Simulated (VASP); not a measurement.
# AlInAs2 (P-4m2) in VASP: relaxation of cell and atoms with r2SCAN

Aim: the relaxation of cell and atoms of AlInAs2 with r2SCAN.

Program: VASP 6.6.1. These are calculated values, not measurements. Logs are shortened: lines on timing, memory, paths and dates and some standing lists are left out, and cuts for length are marked.

### Step 1. The cell of the first run

It takes space group P-4m2 (No. 115, tetragonal). The conventional cell has a = 4.204 Å, b = 4.204 Å, c = 5.948 Å, α = 90.00°, β = 90.00°, γ = 90.00°. Al (site symmetry -4m2) has 4 As at 2.50 Å within 3.3 Å. Within 3.3 Å of As (site symmetry 2mm) lie 2 Al at 2.50 Å and 2 In at 2.65 Å. In (site symmetry -4m2) has 4 As at 2.65 Å within 3.5 Å.

### Step 2. Relaxation of cell and atoms, r2SCAN

Input file POSCAR:

```
AlInAs2
1.0
    4.2042102748      0.0000000000      0.0000000000
    0.0000000000      4.2042102748      0.0000000000
    0.0000000000      0.0000000000      5.9483547289
Al As In
1 2 1
Direct
    0.0000000000      0.0000000000      0.0000000000
    0.0000000000      0.5000000000      0.2280573809
    0.5000000000      0.0000000000      0.7719426191
    0.5000000000      0.5000000000      0.5000000000
```

Input file INCAR.step1:

```
PREC = Accurate
ENCUT = 600
ISMEAR = -1
SIGMA = 0.02
LREAL = F
LASPH = T
NELM = 100
GGA = PE
ALGO = Normal
EDIFF = 1E-4
LWAVE = T
LCHARG = F
```

Input file INCAR.step2:

```
PREC = Accurate
ENCUT = 600
EDIFF = 1E-6
ISMEAR = -1
SIGMA = 0.02
LREAL = F
LASPH = T
NELM = 100
ALGO = Normal
ISIF = 3
LWAVE = F
LCHARG = F
METAGGA = R2SCAN
LMIXTAU = T
IBRION = 2
NSW = 80
EDIFFG = -0.005
ISTART = 1
```

Input file KPOINTS:

```
Automatic mesh
0
Gamma
  6 6 4
```

Potentials or basis: VASP PAW PBE potentials, release 64 (Al, As, In_d).

Launch:

```bash
$ cat potpaw_PBE.64/Al/POTCAR potpaw_PBE.64/As/POTCAR potpaw_PBE.64/In_d/POTCAR > POTCAR
$ cp INCAR.step1 INCAR
$ mpirun -np 1 vasp_std > vasp.out
$ cp INCAR.step2 INCAR
$ mpirun -np 1 vasp_std > vasp.out
```

OUTCAR:

```text
PREC = Accurate
   ENCUT = 600
   EDIFF = 1E-6
   ISMEAR = -1
   LREAL = F
   LASPH = T
   NELM = 100
   ISIF = 3
   METAGGA = R2SCAN
   IBRION = 2
   NSW = 80
   EDIFFG = -0.005
   ISTART = 1

 ion  position               nearest neighbor table
   1  0.000  0.000  0.000-   2 2.50   3 2.50   2 2.50   3 2.50
   2  0.000  0.500  0.228-   1 2.50   1 2.50   4 2.65   4 2.65
   3  0.500  0.000  0.772-   1 2.50   1 2.50   4 2.65   4 2.65
   4  0.500  0.500  0.500-   2 2.65   3 2.65   3 2.65   2 2.65

  LATTYP: Found a simple tetragonal cell.
 ALAT       =     4.2042102748
 C/A-ratio  =     1.4148566176

  Lattice vectors:

 A1 = (   4.2042102748,   0.0000000000,   0.0000000000)
 A2 = (   0.0000000000,   4.2042102748,   0.0000000000)
 A3 = (   0.0000000000,   0.0000000000,   5.9483547289)

Analysis of symmetry for initial positions (statically):
=====================================================================
 Subroutine PRICEL returns:
 Original cell was already a primitive cell.

 Routine SETGRP: Setting up the symmetry group for a
 simple tetragonal supercell.

 Subroutine GETGRP returns: Found  8 space group operations
 (whereof  8 operations were pure point group operations)
 out of a pool of 16 trial point group operations.

The static configuration has the point symmetry D_2d.

Analysis of symmetry for dynamics (positions and initial velocities):
=====================================================================
 Subroutine PRICEL returns:
 Original cell was already a primitive cell.

 Routine SETGRP: Setting up the symmetry group for a
 simple tetragonal supercell.

 Subroutine GETGRP returns: Found  8 space group operations
 (whereof  8 operations were pure point group operations)
 out of a pool of 16 trial point group operations.

The dynamic configuration has the point symmetry D_2d.

 Subroutine INISYM returns: Found  8 space group operations
 (whereof  8 operations are pure point group operations),
 and found     1 'primitive' translations

----------------------------------------------------------------------------------------

                                     Primitive cell

  volume of cell :     105.1395

  direct lattice vectors                    reciprocal lattice vectors
     4.204210275  0.000000000  0.000000000     0.237856799  0.000000000  0.000000000
     0.000000000  4.204210275  0.000000000     0.000000000  0.237856799  0.000000000
     0.000000000  0.000000000  5.948354729     0.000000000  0.000000000  0.168113713

  length of vectors
     4.204210275  4.204210275  5.948354729     0.237856799  0.237856799  0.168113713

  position of ions in fractional coordinates (direct lattice)
     0.000000000  0.000000000  0.000000000
     0.000000000  0.500000000  0.228057381
     0.500000000  0.000000000  0.771942619
     0.500000000  0.500000000  0.500000000

  ion indices of the primitive-cell ions
   primitive index   ion index
                 1           1
                 2           2
                 3           3
                 4           4

----------------------------------------------------------------------------------------

 KPOINTS: Automatic mesh

Automatic generation of k-mesh.
 Grid dimensions read from file:
 generate k-points for:    6    6    4

 Generating k-lattice:

  Cartesian coordinates                     Fractional coordinates (reciprocal lattice)
     0.039642800  0.000000000  0.000000000     0.166666667  0.000000000  0.000000000
     0.000000000  0.039642800  0.000000000     0.000000000  0.166666667  0.000000000
     0.000000000  0.000000000  0.042028428     0.000000000  0.000000000  0.250000000

  Length of vectors
     0.039642800  0.039642800  0.042028428

  Shift w.r.t. Gamma in fractional coordinates (k-lattice)
     0.000000000  0.000000000  0.000000000

 Subroutine IBZKPT returns following result:
 ===========================================

 Found     30 irreducible k-points:

 Following reciprocal coordinates:
            Coordinates               Weight
  0.000000  0.000000  0.000000      1.000000
  0.166667  0.000000  0.000000      4.000000
  0.333333  0.000000  0.000000      4.000000
  0.500000  0.000000  0.000000      2.000000
  0.166667  0.166667  0.000000      4.000000
  0.333333  0.166667  0.000000      8.000000
[... 16 lines left out ...]
  0.333333  0.000000  0.500000      4.000000
  0.500000  0.000000  0.500000      2.000000
 [... further k-points ...]
   k-points           NKPTS =     30   k-points in BZ     NKDIM =     30   number of bands    NBANDS=     17
   number of dos      NEDOS =    301   number of ions     NIONS =      4
   total plane-waves  NPLWV =  62208
   dimension x,y,z NGX =    36 NGY =   36 NGZ =   48
   dimension x,y,z NGXF=    72 NGYF=   72 NGZF=   96
   ions per type =               1   2   1
   NGX,Y,Z   is equivalent  to a cutoff of  14.24, 14.24, 13.42 a.u.
   NGXF,Y,Z  is equivalent  to a cutoff of  28.47, 28.47, 26.83 a.u.
 SYSTEM =  unknown system
   PREC   = accura    normal or accurate (medium, high low for compatibility)
   ISTART =      1    job   : 0-new  1-cont  2-samecut
   ICHARG =      0    charge: 1-file 2-atom 10-const
   ISPIN  =      1    spin polarized calculation?
   LNONCOLLINEAR =      F non collinear calculations
   LSORBIT =      F    spin-orbit coupling
   LASPH  =      T    aspherical Exc in radial PAW
   ENCUT  =  600.0 eV  44.10 Ry    6.64 a.u.   8.40  8.40 11.88*2*pi/ulx,y,z
   NELM   =    100;   NELMIN=  2; NELMDL=  0     # of ELM steps
   EDIFF  = 0.1E-05   stopping-criterion for ELM
   LREAL  =      F    real-space projection
   EDIFFG = -.5E-02   stopping-criterion for IOM
   NSW    =     80    number of steps for IOM
   IBRION =      2    ionic relax: 0-MD 1-quasi-New 2-CG
   NFREE  =      1    steps in history (QN), initial steepest desc. (CG)
   ISIF   =      3    stress and relaxation
   ISYM   =      2    0-nonsym 1-usesym 2-fastsym
   POTIM  = 0.5000    time-step for ionic-motion
   TEBEG  =    0.0;   TEEND  =   0.0 temperature during run
   PSTRESS=    0.0 pullay stress
   NELECT =      26.0000    total number of electrons
   NUPDOWN=      -1.0000    fix difference up-down
   EMIN   =  10.00;   EMAX   =-10.00  energy-range for DOS
   EFERMI =   0.00;   METHOD = LEGACY
   ISMEAR =    -1;   SIGMA  =   0.02  broadening in eV -4-tet -1-fermi 0-gaus
   EFERMI_NEDOS =   21; number of points for ismear=-14 and -15
   IALGO  =     38    algorithm
   IMIX   =      4    mixing-type and parameters
     AMIX     =   0.40;   BMIX     =  1.00
     AMIX_MAG =   1.60;   BMIX_MAG =  1.00
  volume/ion in A,a.u.               =      26.28       177.38
  Fermi-wavevector in a.u.,A,eV,Ry     =   1.027568  1.941823 14.366346  1.055897
  Thomas-Fermi vector in A             =   2.161520
   LORBIT       =      0    0 simple, 1 ext, 2 COOP (PROOUT), +10 PAW based schemes
   METAGGA = R2SCAN    functional components
   LHFCALC =     F    Hartree Fock is set to
   AEXX    =    0.0000 exact exchange contribution
   IVDW    =     0    specifies the selected vdW correction
   LEPSILON=     F    determine dielectric tensor
   LRPA    =     F    only Hartree local field effects (RPA)
 conjugate gradient relaxation of ions
 non-spin polarized calculation
  energy-cutoff  :      600.00
  volume of cell :      105.14
 maximum number of plane-waves:      3563
 NGX is ok and might be reduce to    36
   NGX = 17   NGY = 17   NGZ = 23

--------------------------------------- Ionic step        1  -------------------------------------------

 number of electron      26.0000005 magnetization

 Free energy of the ion-electron system (eV)
  ---------------------------------------------------
  ext. energy  EPLUGINS =         0.00000000
  ---------------------------------------------------
  free energy    TOTEN  =       -60.67510964 eV

  energy without entropy =      -60.67510964  energy(sigma->0) =      -60.67510964

 E-fermi :   4.0661     XC(G=0):  -9.3860

 val. band max:        3.6506841026   @ k =   0.0000   0.0000   0.0000
 cond. band min:       4.6402601031   @ k =   0.0000   0.0000   0.0000
 fundamental gap:      0.9895760006
 Fermi energy:         4.0660931299

 k-point     1 :       0.0000    0.0000    0.0000
  band No.  band energies     occupation
      1     -11.0704      2.00000
      2     -10.9338      2.00000
      3     -10.9338      2.00000
      4     -10.8565      2.00000
      5     -10.8439      2.00000
      6      -8.4404      2.00000
[... 9 lines left out ...]
     16       6.0645      0.00000
     17       8.0438      0.00000
[... 520 lines left out ...]
 POSITION                                       TOTAL-FORCE (eV/Angst)
 -----------------------------------------------------------------------------------
      0.00000      4.13860      5.85729        -0.000000      0.000000      0.000000
      0.00000      2.06930      1.33770        -0.000000      0.000000     -0.014986
      2.06930      0.00000      4.51959         0.000000     -0.000000      0.014986
      2.06930      2.06930      2.92865        -0.000000      0.000000      0.000000
 -----------------------------------------------------------------------------------
    total drift:                                0.000000      0.000000      0.000000

  FREE ENERGIE OF THE ION-ELECTRON SYSTEM (eV)
  ---------------------------------------------------
  free  energy   TOTEN  =       -60.6904293702 eV

  energy  without entropy=      -60.6904293701  energy(sigma->0) =      -60.69042937

--------------------------------------- Ionic step        3  -------------------------------------------

 number of electron      25.9999992 magnetization

 Free energy of the ion-electron system (eV)
  ---------------------------------------------------
  ext. energy  EPLUGINS =         0.00000000
  ---------------------------------------------------
  free energy    TOTEN  =       -60.69563430 eV

  energy without entropy =      -60.69563430  energy(sigma->0) =      -60.69563430

 E-fermi :   4.3282     XC(G=0):  -9.5203

 val. band max:        3.9369676687   @ k =   0.0000   0.0000   0.0000
 cond. band min:       5.1364248448   @ k =   0.0000   0.0000   0.0000
 fundamental gap:      1.1994571761
 Fermi energy:         4.3282271729

 k-point     1 :       0.0000    0.0000    0.0000
  band No.  band energies     occupation
      1     -10.8402      2.00000
      2     -10.6889      2.00000
      3     -10.6889      2.00000
      4     -10.6058      2.00000
      5     -10.5872      2.00000
      6      -8.3412      2.00000
[... 9 lines left out ...]
     16       6.3649      0.00000
     17       8.3668      0.00000
[... 482 lines left out ...]
 POSITION                                       TOTAL-FORCE (eV/Angst)
 -----------------------------------------------------------------------------------
      0.00000      0.00000      0.00000         0.000000     -0.000000      0.000000
      0.00000      2.08009      1.34390         0.000000     -0.000000      0.004608
      2.08009      0.00000      4.54333         0.000000      0.000000     -0.004608
      2.08009      2.08009      2.94361        -0.000000     -0.000000      0.000000
 -----------------------------------------------------------------------------------
    total drift:                                0.000000      0.000000      0.000000

  FREE ENERGIE OF THE ION-ELECTRON SYSTEM (eV)
  ---------------------------------------------------
  free  energy   TOTEN  =       -60.6956342987 eV

  energy  without entropy=      -60.6956342986  energy(sigma->0) =      -60.69563430

 reached required accuracy - stopping structural energy minimisation
```

It took 3.7 min on 1 thread of Intel Xeon 6975P-C (Granite Rapids), shared host; peak memory 0.31 GiB.

What came out:

```yaml
Free_energy: -60.6956 eV
Relaxed_volume: 25.47 Å³/atom
Relaxed_cell: a = 4.160 Å, b = 4.160 Å, c = 5.887 Å, α = 90.00°, β = 90.00°, γ = 90.00°
Space_group_after_relaxing_to_0.05_Å: P-4m2 (No. 115)
Energy_gained_by_relaxing: 5.1 meV/atom
Ionic_steps: 3
Pressure_after_relaxing: 0.0 GPa
Largest_force_after_relaxing: 0.005 eV/Å
Band_gap_on_the_k_mesh: 1.20 eV, direct
```

Forces on the atoms (eV/Å):
```
Al   0.000  0.000  0.000
As   0.000  0.000  0.005
As   0.000  0.000 -0.005
In   0.000  0.000  0.000
```

Step by step:
| step | energy change (eV) | largest force (eV/Å) | pressure (GPa) | volume (Å³) |
| --- | --- | --- | --- | --- |
| 1 | 0.0000 | 0.0400 | -1.96 | 105.14 |
| 2 | -0.0153 | 0.0150 | 1.10 | 100.32 |
| 3 | -0.0205 | 0.0046 | 0.01 | 101.89 |

Final structure:
```xyz
4
Lattice="4.1602 0.0000 0.0000 0.0000 4.1602 0.0000 0.0000 0.0000 5.8872" Properties=species:S:1:pos:R:3 pbc="T T T"
Al    0.0000    0.0000    0.0000
As    0.0000    2.0801    1.3439
As    2.0801    0.0000    4.5433
In    2.0801    2.0801    2.9436
```

Caveat: the PAW data sets were made with another functional, which shifts forces and pressure a little; spin-orbit coupling is left out, which moves the levels of the heavy elements. r2SCAN opens gaps a little over a GGA but as a rule still falls short of measured ones.
